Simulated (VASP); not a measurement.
Wanted: the native input for a VASP 6.6.1 run.

- Task: relaxation of cell and atoms
- Functional: PBEsol
- Potentials or basis: VASP PAW PBE potentials, release 64 (Ta_pv, N)
- Cutoff: 600 eV
- k mesh: 10 × 10 × 6
- Occupations: fermi-dirac, width 0.05 eV
- Spin: no spin polarisation
- Target pressure: 30 GPa
- Dipole correction: no
- Further INCAR settings: ALGO = Normal; EDIFF = 1e-06; IBRION = 2; EDIFFG = -0.01; NSW = 60; ISIF = 3

The structure of Ta2N lies in POSCAR:

```
Ta2N
1.0
    3.1128615060      0.0000000000      0.0000000000
   -1.5564307530      2.6958171426      0.0000000000
    0.0000000000      0.0000000000      4.8698410000
Ta N
2 1
Direct
    0.3333333333      0.6666666667      0.2547110000
    0.6666666667      0.3333333333      0.7452890000
    0.0000000000      0.0000000000      0.0000000000
```

The input as run:

INCAR

```
  ALGO = Normal
  EDIFF = 1E-6
  EDIFFG = -0.01
  ENCUT = 600
  GGA = PS
  IBRION = 2
  ISIF = 3
  ISMEAR = -1
  LASPH = True
  LCHARG = False
  LREAL = False
  LWAVE = False
  NELM = 80
  NSW = 60
  PREC = Accurate
  PSTRESS = 300.0
  SIGMA = 0.05
```

KPOINTS

```
k-points
0
Gamma
  10 10 6
```

Potentials or basis: VASP PAW PBE potentials, release 64 (Ta_pv, N).

Run with:

```console
$ cat potpaw_PBE.64/Ta_pv/POTCAR potpaw_PBE.64/N/POTCAR > POTCAR
$ mpirun -np 1 vasp_std > vasp.out
```

It gave:

| Property | Result |
| --- | --- |
| Relaxed volume | 12.13 Å³/atom |
| Relaxed cell | a = 2.980 Å, b = 2.980 Å, c = 4.730 Å, α = 90.00°, β = 90.00°, γ = 120.00° |
| Space group after relaxing (to 0.1 Å) | P-3m1 (No. 164) |
| Energy change on relaxing (the run minimises the enthalpy) | +82.3 meV/atom |
| Ionic steps | 15 |
| Pressure after relaxing | 30.0 GPa |
| Band gap on the k mesh | zero (an odd number of electrons rules out a gap without spin polarisation) |

Caveat: the cell is relaxed towards a set pressure, so the run minimises the enthalpy, not the energy; the PAW data sets were made with another functional, which shifts forces and pressure a little; spin-orbit coupling is left out, which moves the levels of the heavy elements.

Wall time 6.6 min on 1 thread of Intel(R) Xeon(R) Platinum 8259CL CPU @ 2.50GHz (Skylake/Cascade Lake), on a shared host, peak memory 0.23 GiB.
